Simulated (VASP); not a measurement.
# ScCu: single point with LDA

The system is ScCu.

```
Sc Cu
1.0
     3.22344    0.00000    0.00000
     0.00000    3.22344    0.00000
     0.00000    0.00000    3.25600
Sc Cu
1 1
Direct
  0.50000 0.50000 0.50000
  0.00000 0.00000 0.00000
```

This cell differs from its parent crystal: equal xx and yy strain of -1 %.

- Program: VASP 6.6.1
- Task: single point
- Functional: LDA
- Potentials or basis: VASP PAW LDA potentials, release 64 (Sc_sv, Cu)
- Cutoff: 520 eV
- k mesh: 11 × 11 × 11
- Occupations: fermi-dirac, width 0.05 eV
- Spin: no spin polarisation

```yaml
Pressure: -5.4 GPa
Band_gap_on_the_k_mesh: zero (bands 11 and 12 overlap by 1.86 eV)
```

Stress tensor (GPa, compression positive):
```
-5.26  0.00  0.00
 0.00 -5.26  0.00
 0.00  0.00 -5.64
```

Levels at points of the mesh, in eV from the Fermi level:
```csv
k point,band 9,band 10,band 11,band 12,band 13,band 14
"(0.00, 0.00, 0.00)",-3.09,-3.08,0.47,0.50,3.19,3.19
```

It took 62 s on 1 thread of Oxide Virtual Turin-like Processor, on a shared host, peak memory 0.15 GiB.

Caveat: the cell differs from its parent crystal (equal xx and yy strain of -1 %); the cell stands under tension.
